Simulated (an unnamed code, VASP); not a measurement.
## MoS2: VASP beside the unnamed code

Contents of INCAR:

```
PREC     = Accurate       # precision mode
ENCUT    = 500            # plane-wave cutoff, eV
EDIFF    = 1E-6           # SCF threshold, eV
ISMEAR   = 0              # smearing method
SIGMA    = 0.05           # smearing width, eV
LREAL    = False          # projectors in reciprocal space
LASPH    = True           # aspherical terms in the spheres
NELM     = 200            # most SCF steps
ALGO     = Normal         # electronic algorithm
ISIF     = 2              # what is computed and relaxed
LWAVE    = False          # write WAVECAR
LCHARG   = False          # write CHGCAR
ISPIN    = 2              # spin polarisation
MAGMOM   = 1.87 -0.12 -0.12 # initial moments
LORBIT   = 11             # projections on sites
LMAXMIX  = 4              # l up to which the mixer works
LDAU     = True           # DFT+U
LDAUTYPE = 1            
LDAUL    = 2 -1           # shell
LDAUU    = 5 0            # U, eV
LDAUJ    = 0.7 0        
LDAUPRINT= 1            
GGA      = PE             # functional
NBANDS   = 24             # bands
GGA_COMPAT= False
```

KPOINTS

```
regular mesh
0
Gamma
  6 6 6
```

The input POSCAR:

```
MoS2
1.0
    0.0000000000      2.9959514200      2.9959514200
    2.9959514200      0.0000000000      2.9959514200
    2.9959514200      2.9959514200      0.0000000000
Mo S
1 2
Direct
    0.0000000000      0.0000000000      0.0000000000
    0.2500000000      0.2500000000      0.2500000000
    0.7500000000      0.7500000000      0.7500000000
```

Input for the unnamed code:

```yaml
crystal:
  lattice:
    - [0.0, 2.99595142, 2.99595142]
    - [2.99595142, 0.0, 2.99595142]
    - [2.99595142, 2.99595142, 0.0]
  atoms:
    - { symbol: Mo, position: [0.0, 0.0, 0.0], spin: 2.0 }
    - { symbol: S, position: [0.25, 0.25, 0.25] }
    - { symbol: S, position: [0.75, 0.75, 0.75] }
basis:
  ecutwfc: 420
  ecutrho_ratio: 4
kpoints:
  mp_grid: { grid: [6, 6, 6] }
hamiltonian:
  xc: pbe
  hubbard:
    sites:
      - { site: 0, l: d, u: 5.0, j: 0.7, starting_ns: [{ spin: up, occupation_matrix: s0up }, { spin: down, occupation_matrix: s0down }] }
    occupation_matrices:
      s0up:
        matrix:
          - [0.97, 0.0, 0.0, 0.0, 0.0]
          - [0.0, 0.02, 0.0, 0.0, 0.0]
          - [0.0, 0.0, 0.02, 0.0, 0.0]
          - [0.0, 0.0, 0.0, 0.97, 0.0]
          - [0.0, 0.0, 0.0, 0.0, 0.02]
      s0down:
        matrix:
          - [0.02, 0.0, 0.0, 0.0, 0.0]
          - [0.0, 0.02, 0.0, 0.0, 0.0]
          - [0.0, 0.0, 0.02, 0.0, 0.0]
          - [0.0, 0.0, 0.0, 0.02, 0.0]
          - [0.0, 0.0, 0.0, 0.0, 0.02]
    ns_hold: until_converged
scf:
  occupations: { method: gaussian, width: 0.05 }
  lower_state_search: "off"
  max_iter: 150
output:
  forces: true
  stress: true
  eigenvalues: true
  populations: true
  hubbard: { sites: [{ site: 0, l: d }] }
  write_density: true
  write_potential: true
  elf: true
  volumetric_format: npy
magnetization:
  spin_polarized: true
```

Alike in both runs: task single point; functional PBE; k mesh 6 × 6 × 6; occupations gaussian, width 0.05 eV; collinear spin; Hubbard terms Mo d U = 5.0 eV, J = 0.7 eV.

|  | VASP | unnamed code |
| --- | --- | --- |
| version | VASP 6.6.1 | unnamed code |
| potentials or method | VASP PAW PBE potentials, release 64 (Mo_sv, S) | scalar-relativistic, plane waves, PAW |
| plane-wave cutoff (eV) | 500 | 420 |
| valence electrons in the cell | 26 | 26 |

The unnamed code gave:

| Quantity | Value |
| --- | --- |
| gap on the k mesh at the Fermi level (eV) | none |
| pressure (GPa) | 2.7 |
| net moment per atom (μB) | 0.67 |
| size of the moment on the site where the two differ most (μB) | 1.70 |

Problem. Which values does VASP return?

Solution. gap on the k mesh at the Fermi level (eV): none; pressure (GPa): 3.9; net moment per atom (μB): 0.66; size of the moment on the site where the two differ most (μB): 1.96.

Site moments also hang on the region over which each program counts them. The programs project onto different local orbitals, so the same U acts differently, and such runs can settle in different states. A gap of «none» marks a metal or a gap that the smearing closes. The unnamed code's warnings: filled band counts differ across k points.

Time and hardware:

|  | VASP | unnamed code |
| --- | --- | --- |
| wall time | not given | 8.1 s |
| run on | 1 core | 2 threads |
| processor | Intel Xeon (Emerald Rapids) | Arm Neoverse N1 |
| launch command | `mpirun -np 1 vasp_std > vasp.out` | `dft run input.yaml --threads 2 --pin off --max-ram 3072MiB --backend cpu --events-out ev --progress --plain --runs-dir out` |

Each run was timed once on a shared host, so it is rough. A time includes anything else that the run computed. The unnamed code was a development build.
